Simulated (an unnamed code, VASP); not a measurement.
Two plane-wave programs on KF

The input INCAR:

```
PREC = Accurate
ENCUT = 520
EDIFF = 1E-6
ISMEAR = 0
SIGMA = 0.05
LREAL = False
LASPH = True
NELM = 100
ALGO = Normal
ISIF = 2
LWAVE = False
LCHARG = False
GGA = PE
NBANDS = 15
```

KPOINTS

```
Automatic mesh
0
Gamma
  8 8 8
```

The input POSCAR:

```
KF
1.0
   -0.1421416577      2.6268516743      2.6268516743
    2.6268516743     -0.1421416577      2.6268516743
    2.6268516743      2.6268516743     -0.1421416577
K F
1 1
Direct
    0.0000000000      0.0000000000      0.0000000000
    0.5000000000      0.5000000000      0.5000000000
```

Input for the unnamed code:

```yaml
crystal:
  lattice:
    - [-0.1421416577, 2.6268516743, 2.6268516743]
    - [2.6268516743, -0.1421416577, 2.6268516743]
    - [2.6268516743, 2.6268516743, -0.1421416577]
  atoms:
    - { symbol: K, position: [0.0, 0.0, 0.0] }
    - { symbol: F, position: [0.5, 0.5, 0.5] }
basis:
  ecutwfc: 520.0
kpoints:
  mp_grid: { grid: [8, 8, 8] }
hamiltonian:
  xc: pbe
scf:
  occupations: { method: gaussian, width: 0.05 }
output:
  forces: true
  stress: true
  eigenvalues: true
```

Alike in both runs: task single point; functional PBE; k mesh 8 × 8 × 8; occupations gaussian, width 0.05 eV; no spin polarisation.

|  | VASP | unnamed code |
| --- | --- | --- |
| version | VASP 6.6.1 | unnamed code |
| potentials or method | VASP PAW PBE potentials, release 64 (K_sv, F) | scalar-relativistic, plane waves, PAW |
| plane-wave cutoff (eV) | 520 | 520 |
| valence electrons in the cell | 16 | 16 |

The unnamed code gave:

```
gap on the k mesh at the Fermi level (eV)                     : 5.97
least direct gap on the mesh (eV)                             : 5.97
pressure (GPa)                                                : 0.4
traceless stress, the component that is largest in VASP (GPa) : 0.61
```

Task: Which values does VASP return?

Result: gap on the k mesh at the Fermi level (eV): 5.95; least direct gap on the mesh (eV): 5.95; pressure (GPa): 0.4; traceless stress, the component that is largest in VASP (GPa): 0.60.

With one functional, cell and mesh, what is left measures potentials, basis and numerics.

How long it took:

- unnamed code: 1.1 s of wall time on 1 thread of an Intel Xeon 6975P-C (Granite Rapids), started by `dft run input.yaml --threads 1 --pin off --max-ram 2048MiB --backend cpu --events-out ev --progress --plain --runs-dir out`.

Each run was timed once on a shared host, so it is rough. A run may also have computed things that aren't shown. The unnamed code was a development build. These times show the scale of the cost.
